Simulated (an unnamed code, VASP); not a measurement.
**Two plane-wave programs on MgZnO4**

```
Mg Zn O
1.0
     3.43512    0.00000    0.00000
     0.00000    3.43512    0.00000
     0.00000    0.00000    4.93016
Mg Zn O
1 1 4
Cartesian
  0.0000 0.0000 0.0000
  1.7176 1.7176 2.4651
  1.7176 0.0000 3.6181
  0.0000 1.7176 1.3120
  1.7176 0.0000 1.3120
  0.0000 1.7176 3.6181
```

Change from the starting cell: species swapped into the NaYF4 type (P4/mmm, No. 123).

Alike in both runs: task single point; functional PBE; k mesh 6 × 6 × 4; occupations gaussian, width 0.1 eV; collinear spin.

|  | VASP | unnamed code |
| --- | --- | --- |
| version | VASP 6.6.1 | unnamed code |
| potentials or method | VASP PAW PBE potentials, release 64 (Mg, Zn, O) | scalar-relativistic, plane waves, PAW |
| plane-wave cutoff (eV) | 520 | 420 |
| valence electrons in the cell | 38 | 46 |

The unnamed code gave:

| Property | Result |
| --- | --- |
| gap on the k mesh at the Fermi level (eV) | none |
| pressure (GPa) | 11.6 |
| traceless stress, the component that is largest in VASP (GPa) | -1.08 |
| rms of the force components (eV/Å) | 0.502 |
| net moment per atom (μB) | 0.65 |
| size of the moment on the site where the two differ most (μB) | 0.89 |

Q: What did VASP give for the same quantities?

A: gap on the k mesh at the Fermi level (eV): none; pressure (GPa): 11.9; traceless stress, the component that is largest in VASP (GPa): -1.21; rms of the force components (eV/Å): 0.533; net moment per atom (μB): 0.65; size of the moment on the site where the two differ most (μB): 0.83.

Site moments also hang on the region over which each program counts them. Atom by atom the forces differ by 0.031 eV/Å (rms over components). A gap of «none» marks a metal or a gap that the smearing closes. VASP's potentials hold 38 valence electrons a cell and the unnamed code's 46, so a difference there can come from the potentials and not from the codes.

Run times:

- unnamed code: 9.3 s of wall time on 1 thread of an Intel Xeon Platinum 8488C (Sapphire Rapids), started by `dft run input.yaml --threads 1 --pin off --max-ram 2560MiB --backend cpu --events-out ev --progress --plain --runs-dir out`.

Each run was timed once on a shared host, so it is rough. A run may also have computed things that aren't shown. The unnamed code was a development build. These times show the scale of the cost.
